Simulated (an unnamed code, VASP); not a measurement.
# SnO: VASP beside the unnamed code

```
CELL_PARAMETERS angstrom
3.83668 0.00000 0.00000
0.00000 3.83668 0.00000
0.00000 0.00000 4.76036
ATOMIC_POSITIONS crystal
Sn 0.50000 0.00000 0.24340
Sn 0.00000 0.50000 0.75660
O 0.00000 0.00000 0.00000
O 0.50000 0.50000 0.00000
```

Alike in both runs: task electric field gradients; functional PBE; dispersion D3(BJ); k mesh 10 × 10 × 8; occupations gaussian, width 0.05 eV; no spin polarisation.

|  | VASP | unnamed code |
| --- | --- | --- |
| version | VASP 6.6.1 | unnamed code |
| potentials or method | VASP PAW PBE potentials, release 64 (Sn_d, O_h) | scalar-relativistic, plane waves, PAW |
| plane-wave cutoff (eV) | 1000 | 420 |
| valence electrons in the cell | 40 | 40 |

|  | VASP | unnamed code | unnamed code less VASP |
| --- | --- | --- | --- |
| gap on the k mesh at the Fermi level (eV) | none | none | - |
| rms of the force components (eV/Å) | 0.029 | 0.000 | -0.0291 |
| size of Vzz on the site where it differs most (V/Å²) | 159.8 | 161.1 | +1.27 |

Atom by atom the forces differ by 0.029 eV/Å (rms over components). A gap of «none» marks a metal or a gap that the smearing closes.

Time and hardware:

|  | VASP | unnamed code |
| --- | --- | --- |
| wall time | not given | 15 s |
| run on | 1 core | 1 thread |
| processor | AMD EPYC 9R45 (Zen 5) | Intel Xeon Platinum 8259CL (Skylake/Cascade Lake) |
| launch command | `mpirun -np 1 vasp_std > vasp.out` | `dft run input.yaml --threads 1 --pin off --max-ram 2560MiB --backend cpu --events-out ev --progress --plain --runs-dir out` |

Each run was timed once on a shared host, so it is rough. A run may also have computed things that aren't shown. The unnamed code was a development build.
